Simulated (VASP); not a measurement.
Write the native input for VASP 6.6.1 that does the following.

| Quantity | Value |
| --- | --- |
| Task | single point |
| Functional | LDA |
| Potentials or basis | VASP PAW LDA potentials, release 64 (Zn, H) |
| Cutoff | 520 eV |
| k mesh | 4 × 3 × 3 |
| Occupations | gaussian, width 0.05 eV |
| Spin | no spin polarisation |
| Dipole correction | no |
| Further INCAR settings | ALGO = Normal; EDIFF = 1e-06; NBANDS = 84 |

The structure of Zn12H (a cell with a defect) lies in POSCAR:

```
Zn12H
1.0
    5.3200000000      0.0000000000      0.0000000000
   -3.9900000000      6.9108830000      0.0000000000
    0.0000000000      0.0000000000      4.9369600000
Zn H
12 1
Direct
   -0.0143859252      0.0089613730      0.0127260500
    0.1491009182      0.2225002218      0.5161743259
   -0.0001758848      0.3447542087      0.0068795372
    0.1630990955      0.5604441574      0.5261703558
   -0.0149072514      0.6687900808     -0.0135668509
    0.1442174436      0.8766829072      0.4697259042
    0.4910917691     -0.0008012001      0.0458213151
    0.6741589639      0.2365563127      0.4633454596
    0.4865864526      0.3461939668      0.0339119620
    0.6501771916      0.5484613182      0.5248300574
    0.4935098810      0.6754575356      0.0022773124
    0.6690943292      0.8828170004      0.5108457431
    0.4385410234      0.0710749987      0.7179847518
```

The input as run:

INCAR

```
SYSTEM = Zn12H
ALGO     = Normal         ! electronic algorithm
EDIFF    = 1E-6           ! SCF threshold, eV
ENCUT    = 520            ! plane-wave cutoff, eV
ISIF     = 2              ! what is computed and relaxed
ISMEAR   = 0              ! smearing method
LASPH    = .TRUE.         ! aspherical terms in the spheres
LCHARG   = .TRUE.         ! write CHGCAR
LELF     = .TRUE.         ! ELF
LREAL    = .FALSE.        ! projectors in reciprocal space
LVHAR    = .TRUE.       
LWAVE    = .FALSE.        ! write WAVECAR
NBANDS   = 84             ! bands
NELM     = 100            ! most SCF steps
PREC     = Accurate       ! precision mode
SIGMA    = 0.05           ! smearing width, eV
```

KPOINTS

```
k-points
0
G
  4 3 3
  0 0 0
```

Potentials or basis: VASP PAW LDA potentials, release 64 (Zn, H).

The run is started by

```sh
$ cat potpaw_LDA.64/Zn/POTCAR potpaw_LDA.64/H/POTCAR > POTCAR
$ mpirun -np 1 vasp_std > vasp.out
```

It gave:

The pressure is -5.5 GPa, the largest force is 0.174 eV/Å and the band gap on the k mesh is zero (an odd number of electrons rules out a gap without spin polarisation).

Caveat: the k points lie up to 0.42 Å⁻¹ apart, too coarse for converged energies and pressures of a metal.

It took 2.5 min on 1 thread of Intel(R) Xeon(R) 6975P-C (Granite Rapids), with other jobs on the host, peak memory 0.34 GiB.
